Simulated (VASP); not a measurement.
Set up this calculation in VASP 6.6.1, as the native input.

```
Task                   : single point
Functional             : PBE
Potentials or basis    : VASP PAW PBE potentials, release 64 (Fe)
Cutoff                 : 600 eV
k mesh                 : 16 × 16 × 16
Occupations            : gaussian, width 0.2 eV
Spin                   : no spin polarisation
Dipole correction      : no
Further INCAR settings : ALGO = Normal; EDIFF = 1e-06; NBANDS = 10
```

The structure of Fe lies in POSCAR:

```
Fe
1.0
   -1.3807996972      1.3807996972      1.3807996972
    1.3807996972     -1.3807996972      1.3807996972
    1.3807996972      1.3807996972     -1.3807996972
Fe
1
Direct
    0.0000000000      0.0000000000      0.0000000000
```

One way to write it, as run:

INCAR

```
SYSTEM = Fe
PREC = Accurate
ENCUT = 600
EDIFF = 1E-6
ISMEAR = 0
SIGMA = 0.2
LREAL = .False.
LASPH = .True.
NELM = 120
ALGO = Normal
ISIF = 2
LWAVE = .False.
LCHARG = .True.
GGA = PE
LELF = .True.
LVHAR = .True.
NBANDS = 10
GGA_COMPAT = .False.
```

KPOINTS

```
regular mesh
0
Gamma
  16 16 16
  0 0 0
```

Potentials or basis: VASP PAW PBE potentials, release 64 (Fe).

Launch:

```bash
$ cat potpaw_PBE.64/Fe/POTCAR > POTCAR
$ mpirun -np 1 vasp_std > vasp.out
```

Results of the run:

- Pressure: -0.9 GPa
- Band gap on the k mesh: zero (bands 4 and 5 overlap by 2.03 eV)

Caveat: the run has no spin polarisation.

It took 13 s on 1 thread of Intel(R) Xeon(R) Platinum 8375C CPU @ 2.90GHz (Ice Lake) (shared host), peak memory 0.14 GiB.
